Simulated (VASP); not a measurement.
# CoSn2 (I4/mcm) in VASP: a series of runs

The runs below take CoSn2 through single point, with PBEsol.

All numbers are computed with VASP 6.6.1; they aren't measurements. Logs are shortened: lines on timing, memory, paths and dates and some standing lists are left out, and cuts for length are marked.

## (1) The cell of the first run

It takes space group I4/mcm (No. 140, tetragonal). Conventional cell: a = 6.365 Å, b = 6.365 Å, c = 5.457 Å, α = 90.00°, β = 90.00°, γ = 90.00°. Within 3.6 Å of Co (site symmetry 422) lie 2 Co at 2.73 Å and 8 Sn at 2.76 Å. Sn (site symmetry m2m) has 4 Co at 2.76 Å and 11 Sn at 2.84 to 3.39 Å within 3.6 Å.

## (2) Single point, PBEsol

Contents of INCAR:

```
SYSTEM = CoSn2
PREC = Accurate ; ENCUT = 520
EDIFF = 1E-6 ; ISMEAR = -1
SIGMA = 0.2 ; LREAL = .False.
LASPH = .True. ; NELM = 100
ALGO = Fast ; ISIF = 2
LWAVE = .False. ; LCHARG = .True.
GGA = PS ; LELF = .True.
LVHAR = .True. ; NBANDS = 46
```

Contents of KPOINTS:

```
Automatic mesh
0
Gamma
  8 8 8
  0 0 0
```

Contents of POSCAR:

```
CoSn2
1.0
   -3.1825000000      3.1825000000      2.7285000000
    3.1825000000     -3.1825000000      2.7285000000
    3.1825000000      3.1825000000     -2.7285000000
Co Sn
2 4
Direct
    0.2500000000      0.2500000000      0.0000000000
    0.7500000000      0.7500000000      0.0000000000
    0.6580000000      0.1580000000      0.8160000000
    0.1580000000      0.3420000000      0.5000000000
    0.3420000000      0.8420000000      0.1840000000
    0.8420000000      0.6580000000      0.5000000000
```

Potentials or basis: VASP PAW PBE potentials, release 64 (Co, Sn_d).

Launch:

```console
$ cat potpaw_PBE.64/Co/POTCAR potpaw_PBE.64/Sn_d/POTCAR > POTCAR
$ mpirun -np 1 vasp_std > vasp.out
```

OUTCAR:

```text
SYSTEM = CoSn2
   PREC = Accurate
   ENCUT = 520
   EDIFF = 1E-6
   ISMEAR = -1
   LREAL = .False.
   LASPH = .True.
   NELM = 100
   ISIF = 2
   GGA = PS

 ion  position               nearest neighbor table
   1  0.250  0.250  0.000-   2 2.73   2 2.73   6 2.76   3 2.76   4 2.76   5 2.76   4 2.76   6 2.76
                             3 2.76   5 2.76
   2  0.750  0.750  0.000-   1 2.73   1 2.73   5 2.76   3 2.76   5 2.76   6 2.76   6 2.76   3 2.76
                             4 2.76   4 2.76
   3  0.658  0.158  0.816-   1 2.76   2 2.76   1 2.76   2 2.76   5 2.84   5 3.19   5 3.19   6 3.39
                             4 3.39   4 3.39   6 3.39   6 3.39   4 3.39   4 3.39   6 3.39
   4  0.158  0.342  0.500-   2 2.76   1 2.76   1 2.76   2 2.76   6 2.84   6 3.19   6 3.19   5 3.39
                             3 3.39   3 3.39   5 3.39   5 3.39   5 3.39   3 3.39   3 3.39
   5  0.342  0.842  0.184-   1 2.76   2 2.76   1 2.76   2 2.76   3 2.84   3 3.19   3 3.19   6 3.39
                             4 3.39   6 3.39   4 3.39   4 3.39   6 3.39   6 3.39   4 3.39
   6  0.842  0.658  0.500-   1 2.76   2 2.76   2 2.76   1 2.76   4 2.84   4 3.19   4 3.19   5 3.39
                             3 3.39   3 3.39   5 3.39   5 3.39   5 3.39   3 3.39   3 3.39

  LATTYP: Found a body centered tetragonal cell.
 ALAT       =     6.3650000000
 C/A-ratio  =     0.8573448547

  Lattice vectors:

 A1 = (  -3.1825000000,   3.1825000000,   2.7285000000)
 A2 = (   3.1825000000,  -3.1825000000,   2.7285000000)
 A3 = (   3.1825000000,   3.1825000000,  -2.7285000000)

Analysis of symmetry for initial positions (statically):
=====================================================================
 Subroutine PRICEL returns:
 Original cell was already a primitive cell.

 Routine SETGRP: Setting up the symmetry group for a
 body centered tetragonal supercell.

 Subroutine GETGRP returns: Found 16 space group operations
 (whereof  8 operations were pure point group operations)
 out of a pool of 16 trial point group operations.

The static configuration has the point symmetry C_4h.
 The point group associated with its full space group is D_4h.

Analysis of symmetry for dynamics (positions and initial velocities):
=====================================================================
 Subroutine PRICEL returns:
 Original cell was already a primitive cell.

 Routine SETGRP: Setting up the symmetry group for a
 body centered tetragonal supercell.

 Subroutine GETGRP returns: Found 16 space group operations
 (whereof  8 operations were pure point group operations)
 out of a pool of 16 trial point group operations.

The dynamic configuration has the point symmetry C_4h.
 The point group associated with its full space group is D_4h.

 Subroutine INISYM returns: Found 16 space group operations
 (whereof  8 operations are pure point group operations),
 and found     1 'primitive' translations

----------------------------------------------------------------------------------------

                                     Primitive cell

  volume of cell :     110.5403

  direct lattice vectors                    reciprocal lattice vectors
    -3.182500000  3.182500000  2.728500000     0.000000000  0.157109191  0.183250870
     3.182500000 -3.182500000  2.728500000     0.157109191  0.000000000  0.183250870
     3.182500000  3.182500000 -2.728500000     0.157109191  0.157109191  0.000000000

  length of vectors
     5.263204798  5.263204798  5.263204798     0.241379741  0.241379741  0.222185949

  position of ions in fractional coordinates (direct lattice)
     0.250000000  0.250000000  0.000000000
     0.750000000  0.750000000  0.000000000
     0.658000000  0.158000000  0.816000000
     0.158000000  0.342000000  0.500000000
     0.342000000  0.842000000  0.184000000
     0.842000000  0.658000000  0.500000000

  ion indices of the primitive-cell ions
   primitive index   ion index
                 1           1
                 2           2
                 3           3
                 4           4
                 5           5
                 6           6

----------------------------------------------------------------------------------------

 KPOINTS: Automatic mesh

Automatic generation of k-mesh.
 Grid dimensions read from file:
 generate k-points for:    8    8    8

 Generating k-lattice:

  Cartesian coordinates                     Fractional coordinates (reciprocal lattice)
     0.000000000  0.019638649  0.022906359     0.125000000  0.000000000 -0.000000000
     0.019638649  0.000000000  0.022906359     0.000000000  0.125000000 -0.000000000
     0.019638649  0.019638649  0.000000000     0.000000000  0.000000000  0.125000000

  Length of vectors
     0.030172468  0.030172468  0.027773244

  Shift w.r.t. Gamma in fractional coordinates (k-lattice)
     0.000000000  0.000000000  0.000000000

 Subroutine IBZKPT returns following result:
 ===========================================

[... 39 lines left out ...]
   ISYM   =      2    0-nonsym 1-usesym 2-fastsym
   POTIM  = 0.5000    time-step for ionic-motion
   TEBEG  =    0.0;   TEEND  =   0.0 temperature during run
   PSTRESS=    0.0 pullay stress
   NELECT =      74.0000    total number of electrons
   NUPDOWN=      -1.0000    fix difference up-down
   EMIN   =  10.00;   EMAX   =-10.00  energy-range for DOS
   EFERMI =   0.00;   METHOD = LEGACY
   ISMEAR =    -1;   SIGMA  =   0.20  broadening in eV -4-tet -1-fermi 0-gaus
   EFERMI_NEDOS =   21; number of points for ismear=-14 and -15
   IALGO  =     68    algorithm
   IMIX   =      4    mixing-type and parameters
     AMIX     =   0.40;   BMIX     =  1.00
     AMIX_MAG =   1.60;   BMIX_MAG =  1.00
  volume/ion in A,a.u.               =      18.42       124.33
  Fermi-wavevector in a.u.,A,eV,Ry     =   1.432117  2.706309 27.904990  2.050959
  Thomas-Fermi vector in A             =   2.551779
   LORBIT       =      0    0 simple, 1 ext, 2 COOP (PROOUT), +10 PAW based schemes
   GGA     = PS    functional components
   LHFCALC =     F    Hartree Fock is set to
   AEXX    =    0.0000 exact exchange contribution
   IVDW    =     0    specifies the selected vdW correction
   LEPSILON=     F    determine dielectric tensor
   LRPA    =     F    only Hartree local field effects (RPA)
 non-spin polarized calculation
 RMM-DIIS sequential band-by-band and
  energy-cutoff  :      520.00
  volume of cell :      110.54
 maximum number of plane-waves:      3023
   NGX = 19   NGY = 19   NGZ = 19

 number of electron      74.0000012 magnetization

 Free energy of the ion-electron system (eV)
  ---------------------------------------------------
  ext. energy  EPLUGINS =         0.00000000
  ---------------------------------------------------
  free energy    TOTEN  =       -33.34564979 eV

  energy without entropy =      -32.82361312  energy(sigma->0) =      -33.08463145

 E-fermi :  10.3391     XC(G=0): -11.9104

 val. band max:       10.3081344076   @ k =  -0.3750   0.5000   0.2500
 cond. band min:      10.3408151365   @ k =  -0.3750  -0.3750   0.2500
 fundamental gap:      0.0326807289
 Fermi energy:        10.3391426580

 k-point     1 :       0.0000    0.0000    0.0000
  band No.  band energies     occupation
      1     -11.1905      2.00000
      2     -11.1606      2.00000
      3     -11.1228      2.00000
      4     -11.0980      2.00000
      5     -11.0980      2.00000
      6     -11.0968      2.00000
[... 38 lines left out ...]
     45      15.4724      0.00000
     46      15.4740      0.00000

 k-point     2 :       0.1250    0.0000    0.0000
  band No.  band energies     occupation
      1     -11.1959      2.00000
      2     -11.1728      2.00000
      3     -11.1397      2.00000
      4     -11.0985      2.00000
      5     -11.0919      2.00000
      6     -11.0859      2.00000
[... 38 lines left out ...]
     45      15.5998      0.00000
     46      15.7138      0.00000

 k-point     3 :       0.2500    0.0000    0.0000
  band No.  band energies     occupation
      1     -11.2072      2.00000
      2     -11.1944      2.00000
      3     -11.1625      2.00000
      4     -11.0946      2.00000
      5     -11.0763      2.00000
      6     -11.0572      2.00000
[... 1018 lines left out ...]
     45      14.5992      0.00000
     46      15.4467      0.00000

 k-point    24 :       0.3750    0.1250    0.1250
  band No.  band energies     occupation
      1     -11.2165      2.00000
      2     -11.2165      2.00000
      3     -11.1402      2.00000
      4     -11.1402      2.00000
      5     -11.0709      2.00000
      6     -11.0709      2.00000
[... 38 lines left out ...]
     45      14.5851      0.00000
     46      14.5851      0.00000

 [... further k-points ...]

------------------------ aborting loop because EDIFF is reached ----------------------------------------

  FORCE on cell =-STRESS in cart. coord.  units (eV):
  Direction    XX          YY          ZZ          XY          YZ          ZX
  --------------------------------------------------------------------------------------
  -------------------------------------------------------------------------------------
  Total       -2.2189209     -2.2189209     -2.7586299      0.0000000      0.0000000      0.0000000
  in kB      -32.1611540    -32.1611540    -39.9837252      0.0000000      0.0000000      0.0000000
  external PRESSURE =     -34.7686777 kB  Pullay stress =       0.0000000 kB

 VOLUME and BASIS-vectors are now :
 -----------------------------------------------------------------------------
  energy-cutoff  :      520.00
  volume of cell :      110.54
      direct lattice vectors                 reciprocal lattice vectors
    -3.182500000  3.182500000  2.728500000     0.000000000  0.157109191  0.183250870
     3.182500000 -3.182500000  2.728500000     0.157109191  0.000000000  0.183250870
     3.182500000  3.182500000 -2.728500000     0.157109191  0.157109191  0.000000000

 POSITION                                       TOTAL-FORCE (eV/Angst)
 -----------------------------------------------------------------------------------
      0.00000      0.00000      1.36425        -0.000000     -0.000000      0.000000
      0.00000      0.00000      4.09275        -0.000000     -0.000000      0.000000
      1.00567      4.18817      0.00000         0.606806      0.606806      0.000000
      2.17683      1.00567      0.00000        -0.606806      0.606806      0.000000
      2.17683     -1.00567      2.72850        -0.606806     -0.606806     -0.000000
      1.00567      2.17683      2.72850         0.606806     -0.606806      0.000000
 -----------------------------------------------------------------------------------
    total drift:                                0.000000      0.000000     -0.000000

  FREE ENERGIE OF THE ION-ELECTRON SYSTEM (eV)
  ---------------------------------------------------
  free  energy   TOTEN  =       -33.3456497885 eV

  energy  without entropy=      -32.8236131196  energy(sigma->0) =      -33.08463145
```

It took 3 min on 1 thread of Intel Xeon 6975P-C (Granite Rapids), shared host; peak memory 0.4 GiB.

What came out:

```yaml
Free_energy: -33.3456 eV
Pressure: -3.5 GPa
Largest_force: 0.858 eV/Å
Band_gap_on_the_k_mesh: zero (bands 37 and 38 overlap by 1.42 eV)
```

Forces on the atoms (eV/Å):
```
Co   0.000  0.000  0.000
Co   0.000  0.000  0.000
Sn   0.607  0.607  0.000
Sn  -0.607  0.607  0.000
Sn  -0.607 -0.607  0.000
Sn   0.607 -0.607  0.000
```

Stress tensor (GPa, compression positive):
```
-3.22  0.00  0.00
 0.00 -3.22  0.00
 0.00  0.00 -4.00
```

Levels at points of the mesh, in eV from the Fermi level:
```
           k point  band 35  band 36  band 37  band 38  band 39  band 40
(0.00, 0.00, 0.00)    -1.09    -1.01    -0.57    -0.57     0.33     0.37
(0.50, 0.00, 0.00)    -0.70    -0.70     0.20     0.20     1.77     1.77
(0.50, 0.50, 0.00)    -1.08    -0.66    -0.57     0.69     0.71     1.28
(0.50, 0.50, 0.50)    -0.65     0.21     0.31     1.18     2.49     2.49
```

Caveat: the cell stands under tension; the PAW data sets were made with another functional, which shifts forces and pressure a little; spin-orbit coupling is left out, which moves the levels of the heavy elements; the run has no spin polarisation.

## (3) Single point, PBEsol

Contents of INCAR:

```
PREC     = Accurate       # precision mode
ENCUT    = 520            # plane-wave cutoff, eV
EDIFF    = 1E-6           # SCF threshold, eV
ISMEAR   = -1             # smearing method
SIGMA    = 0.5            # smearing width, eV
LREAL    = False          # projectors in reciprocal space
LASPH    = True           # aspherical terms in the spheres
NELM     = 100            # most SCF steps
ALGO     = Fast           # electronic algorithm
ISIF     = 2              # what is computed and relaxed
LWAVE    = False          # write WAVECAR
LCHARG   = False          # write CHGCAR
GGA      = PS             # functional
NBANDS   = 46             # bands
```

Contents of KPOINTS:

```
regular mesh
0
Gamma
  8 8 8
```

POSCAR is that of step 2.

Potentials or basis: VASP PAW PBE potentials, release 64 (Co, Sn_d).

Launch:

```console
$ cat potpaw_PBE.64/Co/POTCAR potpaw_PBE.64/Sn_d/POTCAR > POTCAR
$ mpirun -np 1 vasp_std > vasp.out
```

Run time: 3 min. Hardware: 1 thread of Intel Xeon 6975P-C (Granite Rapids), shared host; peak memory 0.4 GiB.

Results (log left out):

| Property | Result |
| --- | --- |
| Free energy | -34.8388 eV |
| Pressure | 0.5 GPa |
| Largest force | 0.800 eV/Å |
| Band gap on the k mesh | zero (bands 37 and 38 overlap by 1.51 eV) |

Forces on the atoms (eV/Å):
```
Co   0.000  0.000  0.000
Co   0.000  0.000  0.000
Sn   0.566  0.566  0.000
Sn  -0.566  0.566  0.000
Sn  -0.566 -0.566  0.000
Sn   0.566 -0.566  0.000
```

Stress tensor (GPa, compression positive):
```
 1.17  0.00  0.00
 0.00  1.17  0.00
 0.00  0.00 -0.90
```

Levels at points of the mesh, in eV from the Fermi level:
| k point | band 33 | band 34 | band 35 | band 36 | band 37 | band 38 | band 39 | band 40 | band 41 | band 42 |
| --- | --- | --- | --- | --- | --- | --- | --- | --- | --- | --- |
| (0.00, 0.00, 0.00) | -2.13 | -1.71 | -1.34 | -1.24 | -0.84 | -0.84 | 0.15 | 0.15 | 0.20 | 0.20 |
| (0.50, 0.00, 0.00) | -1.31 | -1.31 | -0.95 | -0.95 | 0.02 | 0.02 | 1.65 | 1.65 | 2.95 | 2.95 |
| (0.50, 0.50, 0.00) | -1.63 | -1.46 | -1.32 | -0.93 | -0.84 | 0.48 | 0.50 | 1.11 | 2.50 | 3.64 |
| (0.50, 0.50, 0.50) | -1.18 | -0.92 | -0.92 | -0.03 | 0.23 | 1.07 | 2.38 | 2.38 | 2.68 | 2.68 |

Caveat: so wide a smearing shifts energies and pressures; the PAW data sets were made with another functional, which shifts forces and pressure a little; spin-orbit coupling is left out, which moves the levels of the heavy elements; the run has no spin polarisation. Spin polarisation is off, so any magnetic state and its effect on volume and gap are missing.

## (4) Single point, PBEsol

Contents of INCAR:

```
PREC = Accurate
ENCUT = 520
EDIFF = 1E-6
ISMEAR = 1
SIGMA = 0.02
LREAL = F
LASPH = T
NELM = 80
ALGO = Fast
ISIF = 2
LWAVE = F
LCHARG = T
GGA = PS
LELF = T
LVHAR = T
NBANDS = 46
```

KPOINTS is that of step 3.

POSCAR is that of step 3.

Launch:

```console
$ cat potpaw_PBE.64/Co/POTCAR potpaw_PBE.64/Sn_d/POTCAR > POTCAR
$ mpirun -np 1 vasp_std > vasp.out
```

Wall time 3.2 min (1 thread of Intel Xeon 6975P-C (Granite Rapids), shared host); peak memory 0.39 GiB.

The run converged. Its results:

```
Free energy            : -33.1060 eV
Pressure               : -4.2 GPa
Largest force          : 0.888 eV/Å
Band gap on the k mesh : zero (bands 37 and 38 overlap by 1.41 eV)
```

Forces in eV/Å, atoms in the order of the input:
```
Co   0.000  0.000  0.000
Co   0.000  0.000  0.000
Sn   0.628  0.628  0.000
Sn  -0.628  0.628  0.000
Sn  -0.628 -0.628  0.000
Sn   0.628 -0.628  0.000
```

Stress tensor (GPa, compression positive):
```
-3.94  0.00  0.00
 0.00 -3.94  0.00
 0.00  0.00 -4.65
```

Levels at points of the mesh, in eV from the Fermi level:
```csv
k point,band 34,band 35,band 36,band 37,band 38,band 39,band 40,band 41
"(0.00, 0.00, 0.00)",-1.49,-1.03,-0.96,-0.50,-0.50,0.37,0.43,0.46
"(0.50, 0.00, 0.00)",-1.01,-0.64,-0.64,0.25,0.25,1.80,1.80,3.08
"(0.50, 0.50, 0.00)",-1.21,-1.01,-0.60,-0.50,0.74,0.76,1.32,2.64
"(0.50, 0.50, 0.50)",-0.59,-0.59,0.26,0.33,1.21,2.51,2.51,2.85
```

Caveat: the cell stands under tension; the PAW data sets were made with another functional, which shifts forces and pressure a little; spin-orbit coupling is left out, which moves the levels of the heavy elements; the run has no spin polarisation.

## (5) Single point, PBEsol

Contents of INCAR:

```
PREC = Accurate
ENCUT = 520
EDIFF = 1E-6
ISMEAR = 1
SIGMA = 0.05
LREAL = False
LASPH = True
NELM = 100
ALGO = Fast
ISIF = 2
LWAVE = False
LCHARG = False
GGA = PS
NBANDS = 46
```

KPOINTS is that of step 4.

POSCAR is that of step 4.

Launch:

```console
$ cat potpaw_PBE.64/Co/POTCAR potpaw_PBE.64/Sn_d/POTCAR > POTCAR
$ mpirun -np 1 vasp_std > vasp.out
```

Wall time 3 min (1 thread of Intel Xeon 6975P-C (Granite Rapids), shared host); peak memory 0.39 GiB.

The run converged. Its results:

```
Free energy            : -33.1060 eV
Pressure               : -4.2 GPa
Largest force          : 0.884 eV/Å
Band gap on the k mesh : zero (bands 37 and 38 overlap by 1.40 eV)
```

Forces on the atoms (eV/Å):
```
Co   0.000  0.000  0.000
Co   0.000  0.000  0.000
Sn   0.625  0.625  0.000
Sn  -0.625  0.625  0.000
Sn  -0.625 -0.625  0.000
Sn   0.625 -0.625  0.000
```

Stress tensor (GPa, compression positive):
```
-3.95  0.00  0.00
 0.00 -3.95  0.00
 0.00  0.00 -4.66
```

Levels at points of the mesh, in eV from the Fermi level:
| k point | band 34 | band 35 | band 36 | band 37 | band 38 | band 39 | band 40 | band 41 |
| --- | --- | --- | --- | --- | --- | --- | --- | --- |
| (0.00, 0.00, 0.00) | -1.48 | -1.02 | -0.95 | -0.49 | -0.49 | 0.38 | 0.44 | 0.47 |
| (0.50, 0.00, 0.00) | -1.00 | -0.63 | -0.63 | 0.26 | 0.26 | 1.81 | 1.81 | 3.09 |
| (0.50, 0.50, 0.00) | -1.20 | -1.01 | -0.59 | -0.49 | 0.75 | 0.77 | 1.33 | 2.65 |
| (0.50, 0.50, 0.50) | -0.58 | -0.58 | 0.27 | 0.34 | 1.22 | 2.52 | 2.52 | 2.86 |

Caveat: the cell stands under tension; the PAW data sets were made with another functional, which shifts forces and pressure a little; spin-orbit coupling is left out, which moves the levels of the heavy elements; the run has no spin polarisation.

## (6) Overview

```csv
smearing,gap on the mesh (eV),pressure (GPa),largest force (eV/Å)
fermi-dirac 0.2 eV,none,-3.5,0.86
fermi-dirac 0.5 eV,none,0.5,0.80
methfessel-paxton 0.02 eV,none,-4.2,0.89
methfessel-paxton 0.05 eV,none,-4.2,0.88
```

Alike in all rows: task single point; level PBEsol; potentials or basis VASP PAW PBE potentials, release 64 (Co, Sn_d); no spin polarisation; cell as given; k mesh 8 × 8 × 8; cutoff (eV) 520.

Caveats: the PAW data sets were made with another functional, which shifts forces and pressure a little; spin-orbit coupling is left out, which moves the levels of the heavy elements; the run has no spin polarisation; the cell stands under tension (at least some runs); so wide a smearing shifts energies and pressures (at least some runs).

Absolute energies hang on the potentials; compare differences alone.
